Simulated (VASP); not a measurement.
# WSe2 (1T sheet) in VASP: single point with PBE

Aim: the single point of WSe2 (1T sheet) with PBE.

Everything below comes from runs of VASP 6.6.1. Logs are shortened: lines on timing, memory, paths and dates and some standing lists are left out, and cuts for length are marked.

### 1 The cell of the first run

The cell holds a slab with vacuum, 3 atoms: a = 3.291 Å, b = 3.291 Å, c = 29.893 Å, α = 90.00°, β = 90.00°, γ = 120.00°.

### 2 Single point, PBE

Contents of INCAR:

```
SYSTEM = WSe2
  PREC = Accurate
  ENCUT = 520
  EDIFF = 1E-6
  ISMEAR = 0
  SIGMA = 0.1
  LREAL = .False.
  LASPH = .True.
  NELM = 60
  ALGO = Normal
  ISIF = 2
  LWAVE = .False.
  LCHARG = .False.
  LDIPOL = .True.
  IDIPOL = 3
  DIPOL = 0.5 0.5 0.301
  GGA = PE
  NBANDS = 20
```

Contents of KPOINTS:

```
Automatic mesh
0
Gamma
  12 12 1
  0 0 0
```

Contents of POSCAR:

```
WSe2
1.0
    3.2911275741      0.0000000000      0.0000000000
   -1.6455637870      2.8502000863      0.0000000000
    0.0000000000      0.0000000000     29.8925658400
W Se
1 2
Direct
    0.3333333333      0.6666666667      0.3010782028
    0.6666666667      0.3333333333      0.3587391297
    0.0000000000      0.0000000000      0.2434172759
```

Potentials or basis: VASP PAW PBE potentials, release 64 (W_sv, Se).

Launch:

```console
$ cat potpaw_PBE.64/W_sv/POTCAR potpaw_PBE.64/Se/POTCAR > POTCAR
$ mpirun -np 1 vasp_std > vasp.out
```

OUTCAR:

```text
SYSTEM = WSe2
   PREC = Accurate
   ENCUT = 520
   EDIFF = 1E-6
   ISMEAR = 0
   LREAL = .False.
   LASPH = .True.
   NELM = 60
   ISIF = 2
   GGA = PE

 ion  position               nearest neighbor table
   1  0.333  0.667  0.301-   3 2.57   2 2.57   2 2.57   3 2.57   3 2.57   2 2.57
   2  0.667  0.333  0.359-   1 2.57   1 2.57   1 2.57
   3  0.000  0.000  0.243-   1 2.57   1 2.57   1 2.57

  LATTYP: Found a hexagonal cell.
 ALAT       =     3.2911275741
 C/A-ratio  =     9.0827733556

  Lattice vectors:

 A1 = (   3.2911275741,   0.0000000000,   0.0000000000)
 A2 = (  -1.6455637870,   2.8502000863,   0.0000000000)
 A3 = (   0.0000000000,   0.0000000000,  29.8925658400)

Analysis of symmetry for initial positions (statically):
=====================================================================
 Subroutine PRICEL returns:
 Original cell was already a primitive cell.

 Routine SETGRP: Setting up the symmetry group for a
 hexagonal supercell.

 Subroutine GETGRP returns: Found 12 space group operations
 (whereof  6 operations were pure point group operations)
 out of a pool of 24 trial point group operations.

The static configuration has the point symmetry C_3v.
 The point group associated with its full space group is D_3d.

Analysis of symmetry for dynamics (positions and initial velocities):
=====================================================================
 Subroutine PRICEL returns:
 Original cell was already a primitive cell.

 Routine SETGRP: Setting up the symmetry group for a
 hexagonal supercell.

 Subroutine GETGRP returns: Found 12 space group operations
 (whereof  6 operations were pure point group operations)
 out of a pool of 24 trial point group operations.

The dynamic configuration has the point symmetry C_3v.
 The point group associated with its full space group is D_3d.

 Subroutine INISYM returns: Found 12 space group operations
 (whereof  6 operations are pure point group operations),
 and found     1 'primitive' translations

----------------------------------------------------------------------------------------

                                     Primitive cell

  volume of cell :     280.4034

  direct lattice vectors                    reciprocal lattice vectors
     3.291127574  0.000000000  0.000000000     0.303847231  0.175426281  0.000000000
    -1.645563787  2.850200086  0.000000000     0.000000000  0.350852561  0.000000000
     0.000000000  0.000000000 29.892565840     0.000000000  0.000000000  0.033453134

  length of vectors
[... 83 lines left out ...]
   NFREE  =      0    steps in history (QN), initial steepest desc. (CG)
   ISIF   =      2    stress and relaxation
   ISYM   =      2    0-nonsym 1-usesym 2-fastsym
   POTIM  = 0.5000    time-step for ionic-motion
   TEBEG  =    0.0;   TEEND  =   0.0 temperature during run
   PSTRESS=    0.0 pullay stress
   NELECT =      26.0000    total number of electrons
   NUPDOWN=      -1.0000    fix difference up-down
   EMIN   =  10.00;   EMAX   =-10.00  energy-range for DOS
   EFERMI =   0.00;   METHOD = LEGACY
   ISMEAR =     0;   SIGMA  =   0.10  broadening in eV -4-tet -1-fermi 0-gaus
   EFERMI_NEDOS =   21; number of points for ismear=-14 and -15
   IALGO  =     38    algorithm
   IMIX   =      4    mixing-type and parameters
     AMIX     =   0.40;   BMIX     =  1.00
     AMIX_MAG =   1.60;   BMIX_MAG =  1.00
  volume/ion in A,a.u.               =      93.47       630.75
  Fermi-wavevector in a.u.,A,eV,Ry     =   0.740977  1.400244  7.470241  0.549047
  Thomas-Fermi vector in A             =   1.835508
   LORBIT       =      0    0 simple, 1 ext, 2 COOP (PROOUT), +10 PAW based schemes
   GGA     = PE    functional components
   LHFCALC =     F    Hartree Fock is set to
   AEXX    =    0.0000 exact exchange contribution
   IVDW    =     0    specifies the selected vdW correction
   LEPSILON=     F    determine dielectric tensor
   LRPA    =     F    only Hartree local field effects (RPA)
 non-spin polarized calculation
 Gauss-broadening in eV      SIGMA  =   0.10
  energy-cutoff  :      520.00
  volume of cell :      280.40
 maximum number of plane-waves:      7620
   NGX = 13   NGY = 13   NGZ =111

 dipolmoment           0.000000      0.000000     -0.000043 electrons x Angstroem

 number of electron      25.9999992 magnetization

 dipolmoment           0.000000      0.000000      0.000004 electrons x Angstroem

 Free energy of the ion-electron system (eV)
  ---------------------------------------------------
  ext. energy  EPLUGINS =         0.00000000
  ---------------------------------------------------
  free energy    TOTEN  =       -20.84767751 eV

  energy without entropy =      -20.84003112  energy(sigma->0) =      -20.84385432

 E-fermi :  -1.9244     XC(G=0):  -2.7330

 val. band max:       -1.9424351667   @ k =   0.2500   0.2500   0.0000
 cond. band min:      -1.9018613027   @ k =   0.1667   0.1667   0.0000
 fundamental gap:      0.0405738641
 Fermi energy:        -1.9244329734

 k-point     1 :       0.0000    0.0000    0.0000
  band No.  band energies     occupation
      1     -76.8079      2.00000
      2     -40.9611      2.00000
      3     -40.9505      2.00000
      4     -40.9505      2.00000
      5     -17.3656      2.00000
      6     -16.3031      2.00000
[... 426 lines left out ...]
     19       5.4961      0.00000
     20       5.4961      0.00000

------------------------ aborting loop because EDIFF is reached ----------------------------------------

 vacuum level on the upper side and lower side of the slab       (xc-potential included)        -0.008        -0.008

  FORCE on cell =-STRESS in cart. coord.  units (eV):
  Direction    XX          YY          ZZ          XY          YZ          ZX
  --------------------------------------------------------------------------------------
  -------------------------------------------------------------------------------------
  Total        0.0856021      0.0856021      0.1207357      0.0000000      0.0000000     -0.0000000
  in kB        0.4891160      0.4891160      0.6898635      0.0000000      0.0000000     -0.0000000
  external PRESSURE =       0.5560318 kB  Pullay stress =       0.0000000 kB

 VOLUME and BASIS-vectors are now :
 -----------------------------------------------------------------------------
  energy-cutoff  :      520.00
  volume of cell :      280.40
      direct lattice vectors                 reciprocal lattice vectors
     3.291127574  0.000000000  0.000000000     0.303847231  0.175426281  0.000000000
    -1.645563787  2.850200086  0.000000000     0.000000000  0.350852561  0.000000000
     0.000000000  0.000000000 29.892565840     0.000000000  0.000000000  0.033453134

 POSITION                                       TOTAL-FORCE (eV/Angst)
 -----------------------------------------------------------------------------------
     -0.00000      1.90013      9.00000        -0.000000      0.000000      0.000000
      1.64556      0.95007     10.72363         0.000000      0.000000      0.038094
      0.00000      0.00000      7.27637         0.000000     -0.000000     -0.038094
 -----------------------------------------------------------------------------------
    total drift:                                0.000000     -0.000000      0.000110

  FREE ENERGIE OF THE ION-ELECTRON SYSTEM (eV)
  ---------------------------------------------------
  free  energy   TOTEN  =       -20.8476775066 eV

  energy  without entropy=      -20.8400311241  energy(sigma->0) =      -20.84385432

 vacuum level on the upper side and lower side of the slab         2.402         2.402
```

stdout:

```text
POSCAR found type information on POSCAR W Se
 POSCAR found :  2 types and       3 ions
 scaLAPACK will be used
 LDA part: xc-table for (Slater+PW92), standard interpolation
 POSCAR, INCAR and KPOINTS ok, starting setup
 FFT: planning ... GRIDC
 FFT: planning ... GRID_SOFT
 FFT: planning ... GRID
 WAVECAR not read
 entering main loop
```

Wall time 82 s (1 thread of Intel Xeon Platinum 8488C (Sapphire Rapids), shared host); peak memory 0.4 GiB.

What came out:

| Item | Value |
| --- | --- |
| Free energy | -20.8477 eV |
| Largest force | 0.038 eV/Å |
| Band gap on the k mesh | zero (band 13 reaches -1.52 eV, above the bottom of band 14 at -1.90 eV) |

Forces on the atoms (eV/Å):
```
W    0.000  0.000  0.000
Se   0.000  0.000  0.038
Se   0.000  0.000 -0.038
```

Caveat: spin-orbit coupling is left out, which moves the levels of the heavy elements.
